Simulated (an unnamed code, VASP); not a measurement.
One calculation of NaI, two programs

```xyz
2
Lattice="0.0000 3.5432 3.5432 3.5432 0.0000 3.5432 3.5432 3.5432 0.0000" Properties=species:S:1:pos:R:3 pbc="T T T"
Na    0.0000    0.0000    0.0000
I     1.7716    1.7716    1.7716
```

Alike in both runs: task single point; functional r2SCAN; k mesh 4 × 4 × 4; occupations fermi-dirac, width 0.2 eV; no spin polarisation.

```csv
,VASP,unnamed code
version,VASP 6.6.1,unnamed code
potentials or method,"VASP PAW PBE potentials, release 64 (Na_pv, I)",plane waves
plane-wave cutoff (eV),520,500
valence electrons in the cell,14,26
```

|  | VASP | unnamed code | unnamed code less VASP |
| --- | --- | --- | --- |
| pressure (GPa) | -0.1 | 0.0 | +0.08 |

VASP's potentials were made for PBE, not for r2SCAN. VASP's potentials hold 14 valence electrons a cell and the unnamed code's 26, so a difference there can come from the potentials and not from the codes.

Neither program's run includes spin-orbit coupling.

Cost of the runs:

|  | VASP | unnamed code |
| --- | --- | --- |
| wall time | not given | 9.2 s |
| run on | 1 core | 4 threads |
| processor | Intel Xeon Platinum 8259CL (Skylake/Cascade Lake) | not recorded |
| launch command | `mpirun -np 1 vasp_std > vasp.out` | `dft run input.yaml --threads 4 --pin off --max-ram 3686MiB --backend cpu --events-out ev --progress --plain --runs-dir out` |

Each run was timed once on a host shared with other jobs, which can slow it. A run may also have computed things that aren't shown. The unnamed code was a development build.
